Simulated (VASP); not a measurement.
# BaTiO3 (P4/mmm) in VASP: single point with PBE

Aim: the single point of BaTiO3 with PBE.

All numbers are computed with VASP 6.6.1; they aren't measurements. Logs are shortened: lines on timing, memory, paths and dates and some standing lists are left out, and cuts for length are marked.

### Step 1. The cell of the first run

It takes space group P4/mmm (No. 123, tetragonal). Conventional cell: a = 4.074 Å, b = 4.074 Å, c = 3.911 Å, α = 90.00°, β = 90.00°, γ = 90.00°. Within 3.7 Å of Ba (site symmetry 4/mmm) lie 12 O at 2.82 to 2.88 Å and 8 Ti at 3.48 Å. Ti (site symmetry 4/mmm) has 6 O at 1.96 to 2.04 Å within 2.6 Å. O (site symmetry 4/mmm) has 2 Ti at 1.96 Å within 2.6 Å. Within 2.7 Å of O (site symmetry mmm) lie 2 Ti at 2.04 Å.

### Step 2. Single point, PBE

The input, INCAR:

```
PREC = Accurate
ENCUT = 1340
EDIFF = 1E-6
ISMEAR = 0
SIGMA = 0.05
LREAL = False
LASPH = True
NELM = 120
ALGO = Normal
ISIF = 2
LWAVE = False
LCHARG = False
GGA = PE
NBANDS = 28
GGA_COMPAT = False
```

The input, KPOINTS:

```
regular mesh
0
Gamma
  8 8 8
```

The input, POSCAR:

```
BaTiO3
1.0
    4.0742966746      0.0000000000      0.0000000000
    0.0000000000      4.0742966746      0.0000000000
    0.0000000000      0.0000000000      3.9113729389
Ba Ti O
1 1 3
Direct
    0.0000000000      0.0000000000      0.0000000000
    0.5000000000      0.5000000000      0.5000000000
    0.5000000000      0.5000000000      0.0000000000
    0.5000000000      0.0000000000      0.5000000000
    0.0000000000      0.5000000000      0.5000000000
```

Potentials or basis: VASP PAW PBE potentials, release 64 (Ba_sv, Ti_sv, O_h).

Launch:

```bash
$ cat potpaw_PBE.64/Ba_sv/POTCAR potpaw_PBE.64/Ti_sv/POTCAR potpaw_PBE.64/O_h/POTCAR > POTCAR
$ mpirun -np 1 vasp_std > vasp.out
```

OUTCAR:

```text
PREC = Accurate
   ENCUT = 1340
   EDIFF = 1E-6
   ISMEAR = 0
   LREAL = False
   LASPH = True
   NELM = 120
   ISIF = 2
   GGA = PE

 ion  position               nearest neighbor table
   1  0.000  0.000  0.000-   4 2.82   5 2.82   4 2.82   5 2.82   5 2.82   5 2.82   4 2.82   4 2.82
                             3 2.88   3 2.88   3 2.88   3 2.88   2 3.48   2 3.48   2 3.48   2 3.48
   2  0.500  0.500  0.500-   3 1.96   3 1.96   5 2.04   4 2.04   4 2.04   5 2.04   1 3.48   1 3.48
                             1 3.48   1 3.48   1 3.48   1 3.48   1 3.48   1 3.48
   3  0.500  0.500  0.000-   2 1.96   2 1.96   1 2.88   1 2.88   1 2.88   1 2.88
   4  0.500  0.000  0.500-   2 2.04   2 2.04   1 2.82   1 2.82   1 2.82   1 2.82
   5  0.000  0.500  0.500-   2 2.04   2 2.04   1 2.82   1 2.82   1 2.82   1 2.82

  LATTYP: Found a simple tetragonal cell.
 ALAT       =     4.0742966746
 C/A-ratio  =     0.9600118134

  Lattice vectors:

 A1 = (   4.0742966746,   0.0000000000,   0.0000000000)
 A2 = (   0.0000000000,   4.0742966746,   0.0000000000)
 A3 = (   0.0000000000,   0.0000000000,   3.9113729389)

Analysis of symmetry for initial positions (statically):
=====================================================================
 Subroutine PRICEL returns:
 Original cell was already a primitive cell.

 Routine SETGRP: Setting up the symmetry group for a
 simple tetragonal supercell.

 Subroutine GETGRP returns: Found 16 space group operations
 (whereof 16 operations were pure point group operations)
 out of a pool of 16 trial point group operations.

The static configuration has the point symmetry D_4h.

Analysis of symmetry for dynamics (positions and initial velocities):
=====================================================================
 Subroutine PRICEL returns:
 Original cell was already a primitive cell.

 Routine SETGRP: Setting up the symmetry group for a
 simple tetragonal supercell.

 Subroutine GETGRP returns: Found 16 space group operations
 (whereof 16 operations were pure point group operations)
 out of a pool of 16 trial point group operations.

The dynamic configuration has the point symmetry D_4h.

 Subroutine INISYM returns: Found 16 space group operations
 (whereof 16 operations are pure point group operations),
 and found     1 'primitive' translations

----------------------------------------------------------------------------------------

                                     Primitive cell

  volume of cell :      64.9284

  direct lattice vectors                    reciprocal lattice vectors
     4.074296675  0.000000000  0.000000000     0.245441135  0.000000000  0.000000000
     0.000000000  4.074296675  0.000000000     0.000000000  0.245441135  0.000000000
     0.000000000  0.000000000  3.911372939     0.000000000  0.000000000  0.255664703

  length of vectors
     4.074296675  4.074296675  3.911372939     0.245441135  0.245441135  0.255664703

  position of ions in fractional coordinates (direct lattice)
     0.000000000  0.000000000  0.000000000
     0.500000000  0.500000000  0.500000000
     0.500000000  0.500000000  0.000000000
     0.500000000  0.000000000  0.500000000
     0.000000000  0.500000000  0.500000000

  ion indices of the primitive-cell ions
   primitive index   ion index
                 1           1
                 2           2
                 3           3
                 4           4
                 5           5

----------------------------------------------------------------------------------------

 KPOINTS: regular mesh

Automatic generation of k-mesh.
 Grid dimensions read from file:
 generate k-points for:    8    8    8

 Generating k-lattice:

  Cartesian coordinates                     Fractional coordinates (reciprocal lattice)
     0.030680142  0.000000000  0.000000000     0.125000000  0.000000000  0.000000000
     0.000000000  0.030680142  0.000000000     0.000000000  0.125000000  0.000000000
     0.000000000  0.000000000  0.031958088     0.000000000  0.000000000  0.125000000

  Length of vectors
     0.030680142  0.030680142  0.031958088

  Shift w.r.t. Gamma in fractional coordinates (k-lattice)
     0.000000000  0.000000000  0.000000000

 Subroutine IBZKPT returns following result:
 ===========================================

 Found     75 irreducible k-points:

 Following reciprocal coordinates:
            Coordinates               Weight
  0.000000  0.000000  0.000000      1.000000
  0.125000  0.000000  0.000000      4.000000
  0.250000  0.000000  0.000000      4.000000
  0.375000  0.000000  0.000000      4.000000
  0.500000  0.000000  0.000000      2.000000
  0.125000  0.125000  0.000000      4.000000
[... 16 lines left out ...]
  0.375000  0.125000  0.125000     16.000000
  0.500000  0.125000  0.125000      8.000000
 [... further k-points ...]
   k-points           NKPTS =     75   k-points in BZ     NKDIM =     75   number of bands    NBANDS=     28
   number of dos      NEDOS =    301   number of ions     NIONS =      5
   total plane-waves  NPLWV = 120000
   dimension x,y,z NGX =    50 NGY =   50 NGZ =   48
   dimension x,y,z NGXF=   100 NGYF=  100 NGZF=   96
   ions per type =               1   1   3
   NGX,Y,Z   is equivalent  to a cutoff of  20.40, 20.40, 20.40 a.u.
   NGXF,Y,Z  is equivalent  to a cutoff of  40.80, 40.80, 40.80 a.u.
 SYSTEM =  unknown system
   PREC   = accura    normal or accurate (medium, high low for compatibility)
   ISTART =      0    job   : 0-new  1-cont  2-samecut
   ICHARG =      2    charge: 1-file 2-atom 10-const
   ISPIN  =      1    spin polarized calculation?
   LNONCOLLINEAR =      F non collinear calculations
   LSORBIT =      F    spin-orbit coupling
   LASPH  =      T    aspherical Exc in radial PAW
   ENCUT  = 1340.0 eV  98.49 Ry    9.92 a.u.  12.16 12.16 11.67*2*pi/ulx,y,z
   NELM   =    120;   NELMIN=  2; NELMDL= -5     # of ELM steps
   EDIFF  = 0.1E-05   stopping-criterion for ELM
   LREAL  =      F    real-space projection
   EDIFFG = 0.1E-04   stopping-criterion for IOM
   NSW    =      0    number of steps for IOM
   IBRION =     -1    ionic relax: 0-MD 1-quasi-New 2-CG
   NFREE  =      0    steps in history (QN), initial steepest desc. (CG)
   ISIF   =      2    stress and relaxation
   ISYM   =      2    0-nonsym 1-usesym 2-fastsym
   POTIM  = 0.5000    time-step for ionic-motion
   TEBEG  =    0.0;   TEEND  =   0.0 temperature during run
   PSTRESS=    0.0 pullay stress
   NELECT =      40.0000    total number of electrons
   NUPDOWN=      -1.0000    fix difference up-down
   EMIN   =  10.00;   EMAX   =-10.00  energy-range for DOS
   EFERMI =   0.00;   METHOD = LEGACY
   ISMEAR =     0;   SIGMA  =   0.05  broadening in eV -4-tet -1-fermi 0-gaus
   EFERMI_NEDOS =   21; number of points for ismear=-14 and -15
   IALGO  =     38    algorithm
   IMIX   =      4    mixing-type and parameters
     AMIX     =   0.40;   BMIX     =  1.00
     AMIX_MAG =   1.60;   BMIX_MAG =  1.00
  volume/ion in A,a.u.               =      12.99        87.63
  Fermi-wavevector in a.u.,A,eV,Ry     =   1.392996  2.632381 26.401274  1.940439
  Thomas-Fermi vector in A             =   2.516685
   LORBIT       =      0    0 simple, 1 ext, 2 COOP (PROOUT), +10 PAW based schemes
   GGA     = PE    functional components
   LHFCALC =     F    Hartree Fock is set to
   AEXX    =    0.0000 exact exchange contribution
   IVDW    =     0    specifies the selected vdW correction
   LEPSILON=     F    determine dielectric tensor
   LRPA    =     F    only Hartree local field effects (RPA)
 non-spin polarized calculation
 Gauss-broadening in eV      SIGMA  =   0.05
  energy-cutoff  :     1340.00
  volume of cell :       64.93
 maximum number of plane-waves:      7276
 NGX is ok and might be reduce to    50

 number of electron      40.0000004 magnetization

 Free energy of the ion-electron system (eV)
  ---------------------------------------------------
  ext. energy  EPLUGINS =         0.00000000
  ---------------------------------------------------
  free energy    TOTEN  =       -39.96537105 eV

  energy without entropy =      -39.96537105  energy(sigma->0) =      -39.96537105

 E-fermi :   4.4940     XC(G=0): -11.1968

 val. band max:        4.1251067655   @ k =   0.5000   0.5000   0.5000
 cond. band min:       5.7650505171   @ k =   0.0000   0.0000   0.0000
 fundamental gap:      1.6399437515
 Fermi energy:         4.4939657929

 k-point     1 :       0.0000    0.0000    0.0000
  band No.  band energies     occupation
      1     -52.5949      2.00000
      2     -28.8127      2.00000
      3     -28.7952      2.00000
      4     -28.7952      2.00000
      5     -20.7508      2.00000
      6     -12.8296      2.00000
[... 20 lines left out ...]
     27       9.3437      0.00000
     28      11.3627      0.00000

 k-point     2 :       0.1250    0.0000    0.0000
  band No.  band energies     occupation
      1     -52.5948      2.00000
      2     -28.8125      2.00000
      3     -28.8013      2.00000
      4     -28.7950      2.00000
      5     -20.7362      2.00000
      6     -12.8490      2.00000
[... 20 lines left out ...]
     27       9.6257      0.00000
     28      11.7148      0.00000

 k-point     3 :       0.2500    0.0000    0.0000
  band No.  band energies     occupation
      1     -52.5945      2.00000
      2     -28.8159      2.00000
      3     -28.8120      2.00000
      4     -28.7945      2.00000
      5     -20.7005      2.00000
      6     -12.9203      2.00000
[... 20 lines left out ...]
     27      10.3455      0.00000
     28      12.4836      0.00000

 k-point     4 :       0.3750    0.0000    0.0000
  band No.  band energies     occupation
      1     -52.5943      2.00000
      2     -28.8304      2.00000
      3     -28.8114      2.00000
      4     -28.7939      2.00000
      5     -20.6642      2.00000
      6     -13.0149      2.00000
[... 578 lines left out ...]
     27      10.8101      0.00000
     28      12.3287      0.00000

 k-point    23 :       0.3750    0.1250    0.1250
  band No.  band energies     occupation
      1     -52.5940      2.00000
      2     -28.8295      2.00000
      3     -28.8212      2.00000
      4     -28.7994      2.00000
      5     -20.6398      2.00000
      6     -12.8808      2.00000
[... 20 lines left out ...]
     27      11.5989      0.00000
     28      12.7467      0.00000

 k-point    24 :       0.5000    0.1250    0.1250
  band No.  band energies     occupation
      1     -52.5939      2.00000
      2     -28.8354      2.00000
      3     -28.8209      2.00000
      4     -28.7992      2.00000
      5     -20.6261      2.00000
      6     -12.9111      2.00000
[... 20 lines left out ...]
     27      11.9406      0.00000
     28      12.8967      0.00000

 [... further k-points ...]

------------------------ aborting loop because EDIFF is reached ----------------------------------------

  FORCE on cell =-STRESS in cart. coord.  units (eV):
  Direction    XX          YY          ZZ          XY          YZ          ZX
  --------------------------------------------------------------------------------------
  -------------------------------------------------------------------------------------
  Total       -0.2890994     -0.2890994      2.9646000      0.0000000      0.0000000     -0.0000000
  in kB       -7.1338391     -7.1338391     73.1546867      0.0000000      0.0000000     -0.0000000
  external PRESSURE =      19.6290029 kB  Pullay stress =       0.0000000 kB

 VOLUME and BASIS-vectors are now :
 -----------------------------------------------------------------------------
  energy-cutoff  :     1340.00
  volume of cell :       64.93
      direct lattice vectors                 reciprocal lattice vectors
     4.074296675  0.000000000  0.000000000     0.245441135  0.000000000  0.000000000
     0.000000000  4.074296675  0.000000000     0.000000000  0.245441135  0.000000000
     0.000000000  0.000000000  3.911372939     0.000000000  0.000000000  0.255664703

 POSITION                                       TOTAL-FORCE (eV/Angst)
 -----------------------------------------------------------------------------------
      0.00000      0.00000      0.00000         0.000000      0.000000      0.000000
      2.03715      2.03715      1.95569         0.000000      0.000000      0.000000
      2.03715      2.03715      0.00000         0.000000      0.000000      0.000000
      2.03715      0.00000      1.95569         0.000000      0.000000      0.000000
      0.00000      2.03715      1.95569         0.000000      0.000000      0.000000
 -----------------------------------------------------------------------------------
    total drift:                                0.000000     -0.000000      0.000000

  FREE ENERGIE OF THE ION-ELECTRON SYSTEM (eV)
  ---------------------------------------------------
  free  energy   TOTEN  =       -39.9653710490 eV

  energy  without entropy=      -39.9653710490  energy(sigma->0) =      -39.96537105
```

Run time: 10 min. Hardware: 1 thread of Intel Xeon Platinum 8259CL at 2.50GHz (Skylake/Cascade Lake), shared host; peak memory 0.74 GiB.

What came out:

| Item | Value |
| --- | --- |
| Free energy | -39.9654 eV |
| Pressure | 2.0 GPa |
| Band gap on the k mesh | 1.64 eV (least direct gap 1.80 eV) |

Caveat: the stress differs along the axes, from -1 to 7 GPa; spin-orbit coupling is left out, which moves the levels of the heavy elements.
